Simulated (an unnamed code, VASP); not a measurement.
# One calculation of PtSe2, two programs

```
Pt Se
1.0
     3.70279    0.00000    0.00000
    -1.85139    3.20671    0.00000
     0.00000    0.00000   30.06206
Pt Se
1 2
Direct
  0.00000 0.00000 0.29938
  0.33333 0.66667 0.34324
  0.66667 0.33333 0.25553
```

Alike in both runs: task single point; functional r2SCAN; k mesh 12 × 12 × 1; non-collinear spin, spin-orbit coupling.

|  | VASP | unnamed code |
| --- | --- | --- |
| version | VASP 6.6.1 | unnamed code |
| potentials or method | VASP PAW PBE potentials, release 64 (Pt, Se) | plane waves, PAW |
| plane-wave cutoff (eV) | 520 | 500 |
| occupations | gaussian, width 0.01 eV | fixed |
| valence electrons in the cell | 22 | 50 |

The unnamed code gave:

```
rms of the force components (eV/Å) : 0.004
```

Q: Which values does VASP return?

A: rms of the force components (eV/Å): 0.018.

VASP's potentials were made for PBE, not for r2SCAN. Atom by atom the forces differ by 0.013 eV/Å (rms over components). VASP's potentials hold 22 valence electrons a cell and the unnamed code's 50, so a difference there can come from the potentials and not from the codes.

Time and hardware:

|  | VASP | unnamed code |
| --- | --- | --- |
| wall time | not given | 37 s |
| run on | 1 core | 2 threads |
| processor | virtual AMD Turin | AMD EPYC 7R13 (Zen 3) |
| GPUs | none | 1 NVIDIA H100 GPU |
| launch command | `mpirun -np 1 vasp_ncl > vasp.out` | not recorded |

Each run was timed once on a host shared with other jobs, which can slow it. A time includes anything else that the run computed. The unnamed code was a development build. These times show the scale of the cost.
